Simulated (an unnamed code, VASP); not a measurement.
## Al4Si: VASP beside the unnamed code

The input INCAR:

```
SYSTEM = Al4Si
ALGO = Normal
DIPOL = 0.5 0.5 0.500
EDIFF = 1E-6
ENCUT = 520
GGA = PE
IDIPOL = 3
ISIF = 2
ISMEAR = -1
LASPH = .TRUE.
LCHARG = .FALSE.
LDIPOL = .TRUE.
LREAL = .FALSE.
LWAVE = .FALSE.
NBANDS = 16
NELM = 100
PREC = Accurate
SIGMA = 0.08
```

The input KPOINTS:

```
k-points
0
G
  13 9 1
  0 0 0
```

POSCAR

```
Al4Si
1.0
    2.8574853682      0.0000000000      0.0000000000
    0.0000000000      4.0410945620      0.0000000000
    0.0000000000      0.0000000000     21.7150000000
Al Si
4 1
Direct
    0.0000000000      0.0000000000      0.3733504057
    0.5000000000      0.5000000000      0.4344406940
    0.5000000000      0.5000000000      0.5655593075
    0.0000000000      0.0000000000      0.6266495940
    0.0000000000      0.0000000000      0.4999999988
```

Input for the unnamed code:

```yaml
crystal:
  lattice:
    - [2.8574853682, 0.0, 0.0]
    - [0.0, 4.041094562, 0.0]
    - [0.0, 0.0, 21.715]
  atoms:
    - { symbol: Al, position: [0.0, 0.0, 0.3733504057] }
    - { symbol: Al, position: [0.5, 0.5, 0.434440694] }
    - { symbol: Si, position: [0.0, 0.0, 0.4999999988] }
    - { symbol: Al, position: [0.5, 0.5, 0.5655593075] }
    - { symbol: Al, position: [0.0, 0.0, 0.626649594] }
kpoints:
  mp_grid: { grid: [13, 9, 1] }
scf:
  occupations: { method: fermi_dirac, width: 0.08 }
hamiltonian:
  xc: pbe
  pseudopotentials: { kind: all_electron, lapw: { basis_error: 0.001 } }
output:
  forces: true
  stress: true
  eigenvalues: true
efield:
  axis: 3
  amplitude: 0
  dipole_correction: true
```

Alike in both runs: task single point; functional PBE; k mesh 13 × 9 × 1; occupations fermi-dirac, width 0.08 eV; no spin polarisation.

|  | VASP | unnamed code |
| --- | --- | --- |
| version | VASP 6.6.1 | unnamed code |
| potentials or method | VASP PAW PBE potentials, release 64 (Al, Si), cutoff 520 eV | all-electron LAPW, scalar-relativistic |

|  | VASP | unnamed code | unnamed code less VASP |
| --- | --- | --- | --- |
| rms of the force components (eV/Å) | 0.124 | 0.124 | -0.0003 |

The unnamed code ran all-electron here, and VASP with PAW potentials.

Cost of the runs:

|  | VASP | unnamed code |
| --- | --- | --- |
| wall time | not given | 46 s |
| run on | 1 core | 2 threads |
| processor | Intel Xeon 6975P-C (Granite Rapids) | Arm Neoverse N1 |
| launch command | `mpirun -np 1 vasp_std > vasp.out` | `dft run input.yaml --threads 2 --pin off --max-ram 4096MiB --backend cpu --events-out ev --progress --plain --runs-dir out` |

Each time is that of a single run on a shared host, so it is rough. A run may also have computed things that aren't shown. The unnamed code was a development build. These times show the scale of the cost.
